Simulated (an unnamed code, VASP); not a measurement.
**One calculation of Li2Se, two programs**

Contents of POSCAR:

```
Li2Se
1.0
    0.0000000000      3.0024997683      3.0024997683
    3.0024997683      0.0000000000      3.0024997683
    3.0024997683      3.0024997683      0.0000000000
Li Se
2 1
Direct
    0.2500000000      0.2500000000      0.2500000000
    0.7500000000      0.7500000000      0.7500000000
    0.0000000000      0.0000000000      0.0000000000
```

INCAR.step1

```
PREC = Accurate
ENCUT = 650
EDIFF = 1E-5
ISMEAR = 0
SIGMA = 0.05
LREAL = False
LASPH = True
NELM = 120
ALGO = Normal
ISIF = 2
LWAVE = True
LCHARG = False
NBANDS = 13
GGA = PE
GGA_COMPAT = False
```

Contents of INCAR.step2:

```
PREC = Accurate
ENCUT = 650
EDIFF = 1E-6
ISMEAR = 0
SIGMA = 0.05
LREAL = False
LASPH = True
NELM = 120
ALGO = Normal
ISIF = 2
LWAVE = False
LCHARG = False
GGA = PE
LHFCALC = True
AEXX = 0.2
HFSCREEN = 0.20787
PRECFOCK = Normal
NBANDS = 13
ISTART = 1
GGA_COMPAT = False
```

KPOINTS

```
regular mesh
0
Gamma
  4 4 4
```

Input for the unnamed code:

```yaml
crystal:
  lattice:
    - [0.0, 3.0024997683, 3.0024997683]
    - [3.0024997683, 0.0, 3.0024997683]
    - [3.0024997683, 3.0024997683, 0.0]
  atoms:
    - { symbol: Li, position: [0.25, 0.25, 0.25] }
    - { symbol: Li, position: [0.75, 0.75, 0.75] }
    - { symbol: Se, position: [0.0, 0.0, 0.0] }
basis:
  ecutwfc: 420
  ecutrho_ratio: 4
kpoints:
  mp_grid: { grid: [4, 4, 4] }
hamiltonian:
  xc: { preset: hse06, exx: { coeff: 0.2, omega: 0.20787 } }
scf:
  occupations: { method: gaussian, width: 0.05 }
  n_extra_bands: 10
output:
  forces: true
  stress: true
  eigenvalues: true
  populations: true
  dos: { projected: true, de: 0.02 }
```

Alike in both runs: task single point; functional PBE-based screened hybrid with a share of 0.2 of exact exchange and HFSCREEN = 0.20787; k mesh 4 × 4 × 4; occupations gaussian, width 0.05 eV; no spin polarisation.

|  | VASP | unnamed code |
| --- | --- | --- |
| version | VASP 6.6.1 | unnamed code |
| potentials or method | VASP PAW PBE potentials, release 64 (Li_sv, Se) | scalar-relativistic, plane waves, PAW |
| plane-wave cutoff (eV) | 650 | 420 |
| valence electrons in the cell | 12 | 22 |

```csv
,VASP,unnamed code,unnamed code less VASP
gap on the k mesh at the Fermi level (eV),3.66,3.65,-0.006
least direct gap on the mesh (eV),4.15,4.15,-0.007
pressure (GPa),-0.6,-0.4,+0.19
```

VASP's potentials were made for PBE, not for PBE-based screened hybrid. VASP's potentials hold 12 valence electrons a cell and the unnamed code's 22, so a difference there can come from the potentials and not from the codes. The unnamed code's warnings: stress exchange threshold loose, stress scf threshold loose.

The k mesh is coarse, so the values compare programs but aren't converged.

Run times:

- unnamed code: 6.3 s of wall time on 4 threads of an Arm Neoverse V1, started by `dft run input.yaml --threads 4 --pin off --max-ram 8192MiB --backend cpu --events-out ev --progress --plain --runs-dir out`.

Each run was timed once on a shared host, so it is rough. A time includes anything else that the run computed. The unnamed code was a development build. These times show the scale of the cost.
